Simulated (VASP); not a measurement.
Crystal: Ir.

```
Ir
1.0
     0.00000    1.91560    1.91560
     1.91560    0.00000    1.91560
     1.91560    1.91560    0.00000
Ir
1
Direct
  0.00000 0.00000 0.00000
```

```yaml
Program: VASP 6.6.1
Task: relaxation of volume and atoms at fixed shape
Functional: LDA
Potentials_or_basis: VASP PAW LDA potentials, release 64 (Ir)
Cutoff: 500 eV
k_mesh: 9 × 9 × 9
Occupations: methfessel-paxton, width 0.05 eV
Spin: no spin polarisation
```

At the start: pressure -4.4 GPa; volume 14.06 Å³/atom.

**Question.** Where does the relaxation end?

**Answer.** Over 3 steps the energy falls by 2.1 meV/atom and the volume is 13.91 Å³/atom (-1.1 %); space group Fm-3m (No. 225, to 0.1 Å) before and after.

The path:
| step | energy change (eV) | largest force (eV/Å) | pressure (GPa) | volume (Å³) |
| --- | --- | --- | --- | --- |
| 1 | 0.0000 | 0.0000 | -4.35 | 14.06 |
| 2 | 0.0350 | 0.0000 | 20.41 | 13.30 |
| 3 | -0.0021 | 0.0000 | -0.09 | 13.91 |

Final structure:
```
Ir
1.0
     0.00000    1.90874    1.90874
     1.90874    0.00000    1.90874
     1.90874    1.90874    0.00000
Ir
1
Direct
  0.00000 0.00000 0.00000
```

Time and hardware: the LDA cell relaxation behind this needed 15 s of wall time on one MPI rank of Intel Xeon 8481C. Launch command: `mpirun -np 1 vasp_std > vasp.out`. The host was shared, so the time is rough.
